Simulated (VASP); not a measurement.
B3Ru:

```
B Ru
1.0
     3.99389    0.00000    0.00000
     0.00000    3.99389    0.00000
     0.00000    0.00000    3.99389
B Ru
6 2
Direct
  0.25000 0.00000 0.50000
  0.75000 0.00000 0.50000
  0.00000 0.50000 0.25000
  0.00000 0.50000 0.75000
  0.50000 0.75000 0.00000
  0.50000 0.25000 0.00000
  0.00000 0.00000 0.00000
  0.50000 0.50000 0.50000
```

The cell was generated, and may not be a known phase.

* Program: VASP 6.6.1
* Task: relaxation of cell and atoms
* Functional: PBE
* Potentials or basis: VASP PAW PBE potentials, release 64 (B, Ru_pv)
* Cutoff: 500 eV
* k mesh: 4 × 4 × 4
* Occupations: gaussian, width 0.1 eV
* Spin: no spin polarisation

At the start: pressure 10.5 GPa; volume 7.96 Å³/atom.

**Question.** How do energy, volume and symmetry change on relaxing?

**Answer.** Over 3 steps the energy falls by 8.3 meV/atom and the volume is 8.23 Å³/atom (+3.3 %); space group Pm-3n (No. 223, to 0.1 Å) before and after.

Step by step:
```
step  energy change (eV)  largest force (eV/Å)  pressure (GPa)  volume (Å³)
   1              0.0000                0.0000           10.47        63.71
   2              0.0417                0.0000          -11.75        68.63
   3             -0.0662                0.0000           -0.10        65.81
```

Final structure:
```
B Ru
1.0
     4.03737    0.00000    0.00000
     0.00000    4.03737    0.00000
     0.00000    0.00000    4.03737
B Ru
6 2
Direct
  0.25000 0.00000 0.50000
  0.75000 0.00000 0.50000
  0.00000 0.50000 0.25000
  0.00000 0.50000 0.75000
  0.50000 0.75000 0.00000
  0.50000 0.25000 0.00000
  0.00000 0.00000 0.00000
  0.50000 0.50000 0.50000
```

Caveat: the k points lie up to 0.39 Å⁻¹ apart in the final cell, too coarse for converged energies and pressures of a metal.

Cost: the PBE cell relaxation behind this (8 atoms in its input) took 76 s on one MPI rank of Intel Xeon 8481C. Command: `mpirun -np 1 vasp_std > vasp.out`. The host was shared with other jobs.
